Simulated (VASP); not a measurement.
# CeC (Fm-3m) in VASP: relaxation of cell and atoms with PBE

Aim: the relaxation of cell and atoms of CeC with PBE.

All numbers are computed with VASP 6.6.1; they aren't measurements. Logs are shortened: lines on timing, memory, paths and dates and some standing lists are left out, and cuts for length are marked.

### 1 The cell of the first run

Symmetry: Fm-3m, No. 225, cubic system. Conventional cell: a = 5.313 Å, b = 5.313 Å, c = 5.313 Å, α = 90.00°, β = 90.00°, γ = 90.00°. Within 3.5 Å of Ce (site symmetry m-3m) lie 6 C at 2.66 Å. Within 3.5 Å of C (site symmetry m-3m) lie 6 Ce at 2.66 Å.

### 2 Relaxation of cell and atoms, PBE

Input file INCAR:

```
SYSTEM = CeC
ALGO = Normal
EDIFF = 1E-7
EDIFFG = -0.01
ENCUT = 600
GGA = PE
GGA_COMPAT = .FALSE.
IBRION = 2
ISIF = 3
ISMEAR = 1
LASPH = .TRUE.
LCHARG = .FALSE.
LMAXMIX = 6
LREAL = .FALSE.
LWAVE = .FALSE.
NELM = 200
NELMIN = 4
NSW = 60
PREC = Accurate
SIGMA = 0.15
```

Input file KPOINTS:

```
k-points
0
G
  6 6 6
  0 0 0
```

Input file POSCAR:

```
CeC
1.0
    0.0000000000      2.6566950000      2.6566950000
    2.6566950000      0.0000000000      2.6566950000
    2.6566950000      2.6566950000      0.0000000000
Ce C
1 1
Direct
    0.0000000000      0.0000000000      0.0000000000
    0.5000000000      0.5000000000      0.5000000000
```

Potentials or basis: VASP PAW PBE potentials, release 64 (Ce, C).

Command:

```sh
$ cat potpaw_PBE.64/Ce/POTCAR potpaw_PBE.64/C/POTCAR > POTCAR
$ mpirun -np 1 vasp_std > vasp.out
```

OUTCAR:

```text
SYSTEM = CeC
   EDIFF = 1E-7
   EDIFFG = -0.01
   ENCUT = 600
   GGA = PE
   IBRION = 2
   ISIF = 3
   ISMEAR = 1
   LASPH = .TRUE.
   LREAL = .FALSE.
   NELM = 200
   NELMIN = 4
   NSW = 60
   PREC = Accurate

 ion  position               nearest neighbor table
   1  0.000  0.000  0.000-
   2  0.500  0.500  0.500-

  LATTYP: Found a face centered cubic cell.
 ALAT       =     5.3133900000

  Lattice vectors:

 A1 = (   0.0000000000,   2.6566950000,   2.6566950000)
 A2 = (   2.6566950000,   0.0000000000,   2.6566950000)
 A3 = (   2.6566950000,   2.6566950000,   0.0000000000)

Analysis of symmetry for initial positions (statically):
=====================================================================
 Subroutine PRICEL returns:
 Original cell was already a primitive cell.

 Routine SETGRP: Setting up the symmetry group for a
 face centered cubic supercell.

 Subroutine GETGRP returns: Found 48 space group operations
 (whereof 48 operations were pure point group operations)
 out of a pool of 48 trial point group operations.

The static configuration has the point symmetry O_h .

Analysis of symmetry for dynamics (positions and initial velocities):
=====================================================================
 Subroutine PRICEL returns:
 Original cell was already a primitive cell.

 Routine SETGRP: Setting up the symmetry group for a
 face centered cubic supercell.

 Subroutine GETGRP returns: Found 48 space group operations
 (whereof 48 operations were pure point group operations)
 out of a pool of 48 trial point group operations.

The dynamic configuration has the point symmetry O_h .

 Subroutine INISYM returns: Found 48 space group operations
 (whereof 48 operations are pure point group operations),
 and found     1 'primitive' translations

----------------------------------------------------------------------------------------

                                     Primitive cell

  volume of cell :      37.5021

  direct lattice vectors                    reciprocal lattice vectors
     0.000000000  2.656695000  2.656695000    -0.188203764  0.188203764  0.188203764
     2.656695000  0.000000000  2.656695000     0.188203764 -0.188203764  0.188203764
     2.656695000  2.656695000  0.000000000     0.188203764  0.188203764 -0.188203764

  length of vectors
     3.757134100  3.757134100  3.757134100     0.325978482  0.325978482  0.325978482

  position of ions in fractional coordinates (direct lattice)
     0.000000000  0.000000000  0.000000000
     0.500000000  0.500000000  0.500000000

  ion indices of the primitive-cell ions
   primitive index   ion index
                 1           1
                 2           2

----------------------------------------------------------------------------------------

 KPOINTS: k-points

Automatic generation of k-mesh.
 Grid dimensions read from file:
 generate k-points for:    6    6    6

 Generating k-lattice:

  Cartesian coordinates                     Fractional coordinates (reciprocal lattice)
    -0.031367294  0.031367294  0.031367294     0.166666667  0.000000000  0.000000000
     0.031367294 -0.031367294  0.031367294     0.000000000  0.166666667  0.000000000
     0.031367294  0.031367294 -0.031367294     0.000000000  0.000000000  0.166666667

  Length of vectors
     0.054329747  0.054329747  0.054329747

  Shift w.r.t. Gamma in fractional coordinates (k-lattice)
     0.000000000  0.000000000  0.000000000

 Subroutine IBZKPT returns following result:
 ===========================================

 Found     16 irreducible k-points:

 Following reciprocal coordinates:
            Coordinates               Weight
  0.000000  0.000000  0.000000      1.000000
  0.166667  0.000000  0.000000      8.000000
  0.333333  0.000000  0.000000      8.000000
  0.500000  0.000000  0.000000      4.000000
  0.166667  0.166667  0.000000      6.000000
  0.333333  0.166667  0.000000     24.000000
[... 8 lines left out ...]
 -0.333333  0.333333  0.166667     24.000000
 -0.333333  0.500000  0.166667     12.000000
   k-points           NKPTS =     16   k-points in BZ     NKDIM =     16   number of bands    NBANDS=     12
   number of dos      NEDOS =    301   number of ions     NIONS =      2
   total plane-waves  NPLWV =  27000
   dimension x,y,z NGX =    30 NGY =   30 NGZ =   30
   dimension x,y,z NGXF=    60 NGYF=   60 NGZF=   60
   ions per type =               1   1
   NGX,Y,Z   is equivalent  to a cutoff of  13.27, 13.27, 13.27 a.u.
   NGXF,Y,Z  is equivalent  to a cutoff of  26.55, 26.55, 26.55 a.u.
 SYSTEM =  CeC
   PREC   = accura    normal or accurate (medium, high low for compatibility)
   ISTART =      0    job   : 0-new  1-cont  2-samecut
   ICHARG =      2    charge: 1-file 2-atom 10-const
   ISPIN  =      1    spin polarized calculation?
   LNONCOLLINEAR =      F non collinear calculations
   LSORBIT =      F    spin-orbit coupling
   LASPH  =      T    aspherical Exc in radial PAW
   ENCUT  =  600.0 eV  44.10 Ry    6.64 a.u.   7.50  7.50  7.50*2*pi/ulx,y,z
   NELM   =    200;   NELMIN=  4; NELMDL= -5     # of ELM steps
   EDIFF  = 0.1E-06   stopping-criterion for ELM
   LREAL  =      F    real-space projection
   EDIFFG = -.1E-01   stopping-criterion for IOM
   NSW    =     60    number of steps for IOM
   IBRION =      2    ionic relax: 0-MD 1-quasi-New 2-CG
   NFREE  =      1    steps in history (QN), initial steepest desc. (CG)
   ISIF   =      3    stress and relaxation
   ISYM   =      2    0-nonsym 1-usesym 2-fastsym
   POTIM  = 0.5000    time-step for ionic-motion
   TEBEG  =    0.0;   TEEND  =   0.0 temperature during run
   PSTRESS=    0.0 pullay stress
   NELECT =      16.0000    total number of electrons
   NUPDOWN=      -1.0000    fix difference up-down
   EMIN   =  10.00;   EMAX   =-10.00  energy-range for DOS
   EFERMI =   0.00;   METHOD = LEGACY
   ISMEAR =     1;   SIGMA  =   0.15  broadening in eV -4-tet -1-fermi 0-gaus
   EFERMI_NEDOS =   21; number of points for ismear=-14 and -15
   IALGO  =     38    algorithm
   IMIX   =      4    mixing-type and parameters
     AMIX     =   0.40;   BMIX     =  1.00
     AMIX_MAG =   1.60;   BMIX_MAG =  1.00
  volume/ion in A,a.u.               =      18.75       126.54
  Fermi-wavevector in a.u.,A,eV,Ry     =   1.232432  2.328960 20.665750  1.518890
  Thomas-Fermi vector in A             =   2.367203
   LORBIT       =      0    0 simple, 1 ext, 2 COOP (PROOUT), +10 PAW based schemes
   GGA     = PE    functional components
   LHFCALC =     F    Hartree Fock is set to
   AEXX    =    0.0000 exact exchange contribution
   IVDW    =     0    specifies the selected vdW correction
   LEPSILON=     F    determine dielectric tensor
   LRPA    =     F    only Hartree local field effects (RPA)
 conjugate gradient relaxation of ions
 non-spin polarized calculation
 Methfessel and Paxton  Order N= 1 SIGMA  =   0.15
  energy-cutoff  :      600.00
  volume of cell :       37.50
 maximum number of plane-waves:      1272
   NGX = 15   NGY = 15   NGZ = 15

--------------------------------------- Ionic step        1  -------------------------------------------

 number of electron      16.0000000 magnetization

 Free energy of the ion-electron system (eV)
  ---------------------------------------------------
  ext. energy  EPLUGINS =         0.00000000
  ---------------------------------------------------
  free energy    TOTEN  =       -15.20873207 eV

  energy without entropy =      -15.21520831  energy(sigma->0) =      -15.21089082

------------------------ aborting loop because EDIFF is reached ----------------------------------------

  FORCE on cell =-STRESS in cart. coord.  units (eV):
  Direction    XX          YY          ZZ          XY          YZ          ZX
  --------------------------------------------------------------------------------------
  -------------------------------------------------------------------------------------
  Total       -1.5267076     -1.5267076     -1.5267076      0.0000000      0.0000000      0.0000000
  in kB      -65.2245905    -65.2245905    -65.2245905      0.0000000      0.0000000      0.0000000
  external PRESSURE =     -65.2245905 kB  Pullay stress =       0.0000000 kB

 VOLUME and BASIS-vectors are now :
 -----------------------------------------------------------------------------
  energy-cutoff  :      600.00
  volume of cell :       37.50
      direct lattice vectors                 reciprocal lattice vectors
     0.000000000  2.656695000  2.656695000    -0.188203764  0.188203764  0.188203764
     2.656695000  0.000000000  2.656695000     0.188203764 -0.188203764  0.188203764
     2.656695000  2.656695000  0.000000000     0.188203764  0.188203764 -0.188203764
[... 37 lines left out ...]
 POSITION                                       TOTAL-FORCE (eV/Angst)
 -----------------------------------------------------------------------------------
      2.55886      2.55886      0.00000         0.000000      0.000000      0.000000
      2.55886      2.55886      2.55886        -0.000000     -0.000000     -0.000000
 -----------------------------------------------------------------------------------
    total drift:                                0.000000      0.000000      0.000000

  FREE ENERGIE OF THE ION-ELECTRON SYSTEM (eV)
  ---------------------------------------------------
  free  energy   TOTEN  =       -15.2282308075 eV

  energy  without entropy=      -15.2280618396  energy(sigma->0) =      -15.22817448

--------------------------------------- Ionic step        3  -------------------------------------------

 number of electron      16.0000000 magnetization

 Free energy of the ion-electron system (eV)
  ---------------------------------------------------
  ext. energy  EPLUGINS =         0.00000000
  ---------------------------------------------------
  free energy    TOTEN  =       -15.25863483 eV

  energy without entropy =      -15.26456587  energy(sigma->0) =      -15.26061184

 E-fermi :   7.3208     XC(G=0): -11.2356

 val. band max:        7.1676756831   @ k =   0.5000   0.3333   0.0000
 cond. band min:       7.3596828760   @ k =   0.5000   0.3333   0.0000
 fundamental gap:      0.1920071929
 Fermi energy:         7.3208013341

 k-point     1 :       0.0000    0.0000    0.0000
  band No.  band energies     occupation
      1     -26.6712      2.00000
      2      -8.6765      2.00000
      3      -8.6765      2.00000
      4      -8.6765      2.00000
      5      -1.7638      2.00000
      6       6.6906      2.00000
      7       6.6906      2.00000
      8       6.6906      2.00000
      9       7.5507     -0.05236
     10       8.2009     -0.00000
     11       8.2009     -0.00000
     12       8.2009     -0.00000

 k-point     2 :       0.1667    0.0000    0.0000
  band No.  band energies     occupation
      1     -26.6223      2.00000
      2      -9.1772      2.00000
      3      -8.7098      2.00000
      4      -8.7098      2.00000
      5      -1.1352      2.00000
      6       6.1186      2.00000
      7       6.4209      2.00000
      8       6.4209      2.00000
      9       7.5212     -0.06765
     10       8.0467     -0.00000
     11       8.0467     -0.00000
     12       8.2042     -0.00000
[... 230 lines left out ...]
 POSITION                                       TOTAL-FORCE (eV/Angst)
 -----------------------------------------------------------------------------------
      0.00000      0.00000      0.00000         0.000000      0.000000      0.000000
      2.60105      2.60105      2.60105         0.000000     -0.000000     -0.000000
 -----------------------------------------------------------------------------------
    total drift:                               -0.000000      0.000000      0.000000

  FREE ENERGIE OF THE ION-ELECTRON SYSTEM (eV)
  ---------------------------------------------------
  free  energy   TOTEN  =       -15.2586348276 eV

  energy  without entropy=      -15.2645658689  energy(sigma->0) =      -15.26061184

 reached required accuracy - stopping structural energy minimisation
```

It took 2.1 min on 1 thread of Intel Xeon 8481C, shared host; peak memory 0.19 GiB.

What came out:

* Free energy: -15.2586 eV
* Relaxed volume: 17.60 Å³/atom
* Relaxed cell: a = 3.678 Å, b = 3.678 Å, c = 3.678 Å, α = 60.00°, β = 60.00°, γ = 60.00°
* Space group after relaxing (to 0.1 Å): Fm-3m (No. 225)
* Energy gained by relaxing: 25.0 meV/atom
* Ionic steps: 3
* Pressure after relaxing: 0.0 GPa
* Band gap on the k mesh: zero (bands 8 and 9 overlap by 0.40 eV)

The path:
```csv
step,energy change (eV),largest force (eV/Å),pressure (GPa),volume (Å³)
1,0.0000,0.0000,-6.52,37.50
2,-0.0195,0.0000,5.87,33.51
3,-0.0499,0.0000,-0.02,35.19
```

Final structure:
```cif
data_structure
_symmetry_space_group_name_H-M 'P 1'
_symmetry_Int_Tables_number 1
_cell_length_a 3.6784
_cell_length_b 3.6784
_cell_length_c 3.6784
_cell_angle_alpha 60.000
_cell_angle_beta 60.000
_cell_angle_gamma 60.000
_cell_volume 35.19
loop_
_atom_site_label
_atom_site_type_symbol
_atom_site_fract_x
_atom_site_fract_y
_atom_site_fract_z
_atom_site_occupancy
Ce1 Ce 0.00000 0.00000 0.00000 1
C1 C 0.50000 0.50000 0.50000 1
```

Caveat: spin-orbit coupling is left out, which moves the levels of the heavy elements; semilocal functionals describe open f shells poorly, which spoils levels, moments and volumes.

The gap in the log of VASP goes by the Fermi energy; the results here count the filled bands.